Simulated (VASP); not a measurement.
# CaHF2 (R-3m) in VASP: further runs, part 2 of 2

VASP 6.6.1.

**3. Relaxation of cell and atoms, r2SCAN**

This run uses another cell than the first one, of 12.92 Å³/atom.

File POSCAR:

```
CaHF2
1.0
    1.2124670000     -3.3285010000      0.0000000000
    0.0000000000      1.8850750000     -2.9992480000
    3.9625360000      3.3285010000      0.0000000000
Ca H F
1 1 2
Direct
    0.0000000000      0.0000000000      0.0000000000
    0.5000000000      0.5000000000      0.5000000000
    0.4100000000      0.5900000000      0.2300000000
    0.5900000000      0.4100000000      0.7700000000
```

File INCAR.step1:

```
PREC     = Accurate       # precision mode
ENCUT    = 600            # plane-wave cutoff, eV
ISMEAR   = -1             # smearing method
SIGMA    = 0.0181         # smearing width, eV
LREAL    = F              # projectors in reciprocal space
LASPH    = T              # aspherical terms in the spheres
NELM     = 100            # most SCF steps
GGA      = PE             # functional
ALGO     = Normal         # electronic algorithm
EDIFF    = 1E-4           # SCF threshold, eV
LWAVE    = T              # write WAVECAR
LCHARG   = F              # write CHGCAR
```

File INCAR.step2:

```
PREC     = Accurate       # precision mode
ENCUT    = 600            # plane-wave cutoff, eV
EDIFF    = 1E-6           # SCF threshold, eV
ISMEAR   = -1             # smearing method
SIGMA    = 0.0181         # smearing width, eV
LREAL    = F              # projectors in reciprocal space
LASPH    = T              # aspherical terms in the spheres
NELM     = 100            # most SCF steps
ALGO     = Normal         # electronic algorithm
ISIF     = 3              # what is computed and relaxed
LWAVE    = F              # write WAVECAR
LCHARG   = F              # write CHGCAR
METAGGA  = R2SCAN         # meta-GGA
LMIXTAU  = T            
IBRION   = 2              # ionic algorithm
NSW      = 60             # ionic steps
EDIFFG   = -0.01          # ionic threshold
ISTART   = 1
```

File KPOINTS:

```
regular mesh
0
Gamma
  6 6 6
```

Potentials or basis: VASP PAW PBE potentials, release 64 (Ca_sv, H, F).

The run is started by

```
$ cat potpaw_PBE.64/Ca_sv/POTCAR potpaw_PBE.64/H/POTCAR potpaw_PBE.64/F/POTCAR > POTCAR
$ cp INCAR.step1 INCAR
$ mpirun -np 1 vasp_std > vasp.out
$ cp INCAR.step2 INCAR
$ mpirun -np 1 vasp_std > vasp.out
```

OUTCAR:

```text
PREC = Accurate
   ENCUT = 600
   EDIFF = 1E-6
   ISMEAR = -1
   LREAL = F
   LASPH = T
   NELM = 100
   ISIF = 3
   METAGGA = R2SCAN
   IBRION = 2
   NSW = 60
   EDIFFG = -0.01
   ISTART = 1

 ion  position               nearest neighbor table
   1  0.000  0.000  0.000-   3 2.32   4 2.32   3 2.32   4 2.32   4 2.32   3 2.32
   2  0.500  0.500  0.500-   3 1.28   4 1.28
   3  0.410  0.590  0.230-   2 1.28   1 2.32   1 2.32   1 2.32
   4  0.590  0.410  0.770-   2 1.28   1 2.32   1 2.32   1 2.32

  LATTYP: Found a trigonal (rhomboedric) cell.
 ALAT       =     5.1750032593
 COS(alpha) =     0.7657069574

  Lattice vectors:

 A1 = (   3.9625360000,   1.4434260000,   2.9992480000)
 A2 = (   5.1750030000,   0.0000000000,   0.0000000000)
 A3 = (   3.9625360000,   3.3285010000,   0.0000000000)

Analysis of symmetry for initial positions (statically):
=====================================================================
 Subroutine PRICEL returns:
 Original cell was already a primitive cell.

 Routine SETGRP: Setting up the symmetry group for a
 trigonal (rhombohedral) supercell.

 Subroutine GETGRP returns: Found 12 space group operations
 (whereof 12 operations were pure point group operations)
[... 278 lines left out ...]
  energy  without entropy=      -25.2991885925  energy(sigma->0) =      -25.30061051

[... ionic steps 4 to 8 ...]

--------------------------------------- Ionic step        9  -------------------------------------------

 number of electron      25.0000005 magnetization

------------------------ aborting loop because EDIFF is reached ----------------------------------------
[... 71 lines left out ...]
--------------------------------------- Ionic step       11  -------------------------------------------

 number of electron      25.0000000 magnetization

 Free energy of the ion-electron system (eV)
  ---------------------------------------------------
  ext. energy  EPLUGINS =         0.00000000
  ---------------------------------------------------
  free energy    TOTEN  =       -25.56314742 eV

  energy without entropy =      -25.56164585  energy(sigma->0) =      -25.56239663

 E-fermi :   4.3872     XC(G=0):  -9.3367

 val. band max:        4.3718952864   @ k =   0.5000   0.0000   0.0000
 cond. band min:       4.4868549038   @ k =   0.5000   0.1667   0.0000
 fundamental gap:      0.1149596174
 Fermi energy:         4.3871692948

 k-point     1 :       0.0000    0.0000    0.0000
  band No.  band energies     occupation
      1     -40.5052      2.00000
      2     -25.6342      2.00000
      3     -24.4777      2.00000
      4     -20.6233      2.00000
      5     -20.6233      2.00000
      6     -20.4996      2.00000
[... 433 lines left out ...]
      3     -24.6729      2.00000
      4     -20.6421      2.00000
      5     -20.5550      2.00000
      6     -20.5305      2.00000
[... 8 lines left out ...]
     15       6.9895      0.00000
     16       7.0675      0.00000

 [... further k-points ...]

------------------------ aborting loop because EDIFF is reached ----------------------------------------

  FORCE on cell =-STRESS in cart. coord.  units (eV):
  Direction    XX          YY          ZZ          XY          YZ          ZX
  --------------------------------------------------------------------------------------
  -------------------------------------------------------------------------------------
  Total       -0.0330157      0.0069638      0.0106641     -0.0167913     -0.0038443     -0.0105537
  in kB       -0.9491341      0.2001951      0.3065716     -0.4827150     -0.1105162     -0.3033960
  external PRESSURE =      -0.1474558 kB  Pullay stress =       0.0000000 kB
[... 19 lines left out ...]
  FREE ENERGIE OF THE ION-ELECTRON SYSTEM (eV)
  ---------------------------------------------------
  free  energy   TOTEN  =       -25.5631474168 eV

  energy  without entropy=      -25.5616458493  energy(sigma->0) =      -25.56239663

 reached required accuracy - stopping structural energy minimisation
```

OUTCAR.step1:

```text
PREC = Accurate
   ENCUT = 600
   ISMEAR = -1
   LREAL = F
   LASPH = T
[... 683 lines left out ...]
      0.00000      0.00000      0.00000         0.000000     -0.000000      0.000000
      2.58750      0.94254     -1.49962         0.000000     -0.000000      0.000000
      1.40849      0.51306     -1.76956         0.261816      0.095371      0.059942
      3.76651      1.37201     -1.22969        -0.261816     -0.095371     -0.059942
 -----------------------------------------------------------------------------------
    total drift:                               -0.000000      0.000000     -0.000000

  FREE ENERGIE OF THE ION-ELECTRON SYSTEM (eV)
  ---------------------------------------------------
  free  energy   TOTEN  =       -16.4896517390 eV

  energy  without entropy=      -16.4875368510  energy(sigma->0) =      -16.48859429
```

It took 21 min on 1 thread of Intel Xeon Platinum 8259CL at 2.50GHz (Skylake/Cascade Lake), shared host; peak memory 0.22 GiB.

What came out:

- Free energy: -25.5631 eV
- Relaxed volume: 13.93 Å³/atom
- Relaxed cell: a = 4.027 Å, b = 4.027 Å, c = 4.599 Å, α = 64.04°, β = 115.96°, γ = 120.00°
- Space group after relaxing (to 0.1 Å): R-3m (No. 166)
- Energy gained by relaxing: 211.0 meV/atom
- Ionic steps: 11
- Pressure after relaxing: 0.0 GPa
- Largest force after relaxing: 0.003 eV/Å
- Band gap on the k mesh: zero (an odd number of electrons rules out a gap without spin polarisation)

Forces in eV/Å, atoms in the order of the input:
```
Ca   0.000  0.000  0.000
H    0.000  0.000  0.000
F   -0.003 -0.001 -0.001
F    0.003  0.001  0.001
```

Step by step:
```
step  energy change (eV)  largest force (eV/Å)  pressure (GPa)  volume (Å³)
   1              0.0000                0.1503            7.17        51.66
   2             -0.3644                0.2685            0.64        56.02
   3             -0.5830                0.0724           -4.47        63.01
   4             -0.6619                1.7421           -0.56        60.51
   5             -0.6851                1.0240           -2.04        61.27
   6             -0.8013                0.5969           -0.92        58.20
   7             -0.8390                0.1327            1.39        54.47
   8             -0.8409                0.1972            1.00        55.02
   9             -0.8398                0.2560           -0.77        56.10
  10             -0.8437                0.0220            0.18        55.51
  11             -0.8441                0.0032           -0.01        55.73
```

Final structure:
```xyz
4
Lattice="1.3783 -3.7838 0.0000 0.0000 2.1429 -3.4095 3.1859 3.3034 -0.3019" Properties=species:S:1:pos:R:3 pbc="T T T"
Ca    0.0000    0.0000    0.0000
H     2.2821    0.8313   -1.8557
F     1.2104    0.4409   -2.1010
F     3.3537    1.2216   -1.6103
```

Levels at points of the mesh, in eV from the Fermi level:
| k point | band 10 | band 11 | band 12 | band 13 | band 14 | band 15 | band 16 |
| --- | --- | --- | --- | --- | --- | --- | --- |
| (0.00, 0.00, 0.00) | -9.09 | -9.09 | -8.74 | -2.19 | 1.99 | 1.99 | 2.64 |
| (0.50, 0.00, 0.00) | -9.16 | -8.80 | -8.80 | -0.02 | 1.96 | 2.32 | 2.48 |
| (0.50, 0.50, 0.00) | -9.33 | -8.81 | -8.81 | 0.52 | 1.81 | 2.32 | 2.78 |
| (0.00, 0.00, 0.50) | -9.41 | -8.59 | -8.59 | -0.06 | 2.42 | 2.55 | 2.55 |

Caveat: the PAW data sets were made with another functional, which shifts forces and pressure a little; an odd number of electrons without spin polarisation forces a metal; a magnetic or distorted state may lie lower.

The gap in the log of VASP goes by the Fermi energy; the results here count the filled bands.